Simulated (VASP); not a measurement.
A run of VASP 6.6.1:

File POSCAR:

```
Li3Zn
1.0
    0.0000000000      6.3432180000      6.3432180000
    3.1716090000      0.0000000000      3.1716090000
    3.1716090000      3.1716090000      0.0000000000
Li Zn
6 2
Direct
    0.1248510614      0.2510648381      0.2509157024
    0.3738867244      0.7479938416      0.7520747356
    0.2520541624      0.4984140542      0.4998010474
    0.6236238452      0.2467145225      0.2538601070
    0.8759218901      0.7478372965      0.7520739473
    0.7494740052      0.5033189778      0.4992699289
    0.0002330836     -0.0008319121     -0.0005881873
    0.4998801870      0.0012082196     -0.0004029500
```

File INCAR.step1:

```
SYSTEM = Li3Zn
ALGO = Normal ; EDIFF = 1E-5
ENCUT = 720 ; GGA = PE
GGA_COMPAT = .False. ; ISMEAR = 0
LASPH = .True. ; LCHARG = .False.
LREAL = .False. ; LWAVE = .True.
NBANDS = 31 ; NELM = 120
PREC = Accurate ; SIGMA = 0.1
```

Contents of INCAR.step2:

```
SYSTEM = Li3Zn
ALGO = Normal ; EDIFF = 1E-6
ENCUT = 720 ; GGA_COMPAT = .False.
ISIF = 2 ; ISMEAR = 0
ISTART = 1 ; LASPH = .True.
LCHARG = .True. ; LELF = .True.
LMIXTAU = .True. ; LREAL = .False.
LVHAR = .True. ; LWAVE = .False.
METAGGA = R2SCAN ; NBANDS = 31
NELM = 120 ; PREC = Accurate
SIGMA = 0.1
```

File KPOINTS:

```
k-points
0
Gamma
  2 2 2
  0 0 0
```

Potentials or basis: VASP PAW PBE potentials, release 64 (Li_sv, Zn).

The run is started by

```bash
$ cat potpaw_PBE.64/Li_sv/POTCAR potpaw_PBE.64/Zn/POTCAR > POTCAR
$ cp INCAR.step1 INCAR
$ mpirun -np 1 vasp_std > vasp.out
$ cp INCAR.step2 INCAR
$ mpirun -np 1 vasp_std > vasp.out
```

Hardware: 1 thread of AMD EPYC 7R43 64-Core Processor (Zen 3), with other jobs on the host.

**Question.** Estimate the wall time of this run.

**Answer.** It took 10 min on 1 thread of AMD EPYC 7R43 64-Core Processor (Zen 3), with other jobs on the host, peak memory 0.34 GiB. Counts: k points 8.
